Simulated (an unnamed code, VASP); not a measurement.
**Two plane-wave programs on MgO**

INCAR

```
  PREC = Accurate
  ENCUT = 840
  EDIFF = 1E-6
  ISMEAR = 0
  SIGMA = 0.05
  LREAL = False
  LASPH = True
  NELM = 120
  ALGO = Normal
  ISIF = 2
  LWAVE = False
  LCHARG = True
  LELF = True
  LVHAR = True
  NBANDS = 24
  GGA_COMPAT = False
```

The input KPOINTS:

```
Automatic mesh
0
Gamma
  6 6 6
```

POSCAR

```
MgO
1.0
    3.4863778627      0.0000000000      0.0000000000
   -1.7431889314      3.0192917963      0.0000000000
    0.0000000000      0.0000000000      4.1780412200
Mg O
2 2
Direct
    0.6866615424      0.3479705982      0.7500000000
    0.3533282090      0.6813039316      0.2500000000
    0.6666666667      0.3333333333      0.2500000000
    0.3333333333      0.6666666667      0.7500000000
```

Input for the unnamed code:

```yaml
crystal:
  lattice:
    - [3.4863778627, 0.0, 0.0]
    - [-1.7431889314, 3.0192917963, 0.0]
    - [0.0, 0.0, 4.17804122]
  atoms:
    - { symbol: Mg, position: [0.6866615424, 0.3479705982, 0.75] }
    - { symbol: Mg, position: [0.353328209, 0.6813039316, 0.25] }
    - { symbol: O, position: [0.6666666667, 0.3333333333, 0.25] }
    - { symbol: O, position: [0.3333333333, 0.6666666667, 0.75] }
basis:
  ecutwfc: 420
kpoints:
  mp_grid: { grid: [6, 6, 6] }
hamiltonian:
  xc: lda
scf:
  occupations: { method: gaussian, width: 0.05 }
output:
  forces: true
  stress: true
  eigenvalues: true
```

Change from the starting cell: all Mg atoms moved +0.062 Å, as atom 1 along Cartesian [1 1 0].

Alike in both runs: task single point; functional LDA; k mesh 6 × 6 × 6; occupations gaussian, width 0.05 eV; no spin polarisation.

|  | VASP | unnamed code |
| --- | --- | --- |
| version | VASP 6.6.1 | unnamed code |
| potentials or method | VASP PAW LDA potentials, release 64 (Mg_sv, O) | scalar-relativistic, plane waves, PAW |
| plane-wave cutoff (eV) | 840 | 420 |
| valence electrons in the cell | 32 | 32 |

VASP gave:

| Quantity | Value |
| --- | --- |
| gap on the k mesh at the Fermi level (eV) | 3.34 |
| least direct gap on the mesh (eV) | 3.34 |
| pressure (GPa) | -3.2 |
| traceless stress, the component that is largest in VASP (GPa) | -0.55 |
| rms of the force components (eV/Å) | 0.313 |

Question: Estimate the unnamed code's values.

Answer: gap on the k mesh at the Fermi level (eV): 3.33; least direct gap on the mesh (eV): 3.33; pressure (GPa): -3.7; traceless stress, the component that is largest in VASP (GPa): -0.55; rms of the force components (eV/Å): 0.307.

LDA's correlation is that of Perdew and Zunger in VASP and of Perdew and Wang (1992) in the unnamed code. Atom by atom the forces differ by 0.007 eV/Å (rms over components).

Run times:

- unnamed code: 6.8 s of wall time on 1 thread of an AMD EPYC (Zen 3), started by `dft run input.yaml --threads 1 --pin off --max-ram 2560MiB --backend cpu --events-out ev --progress --plain --runs-dir out`.

Each time is that of a single run on a host shared with other jobs, which can slow it. A time includes anything else that the run computed. The unnamed code was a development build. These times show the scale of the cost.
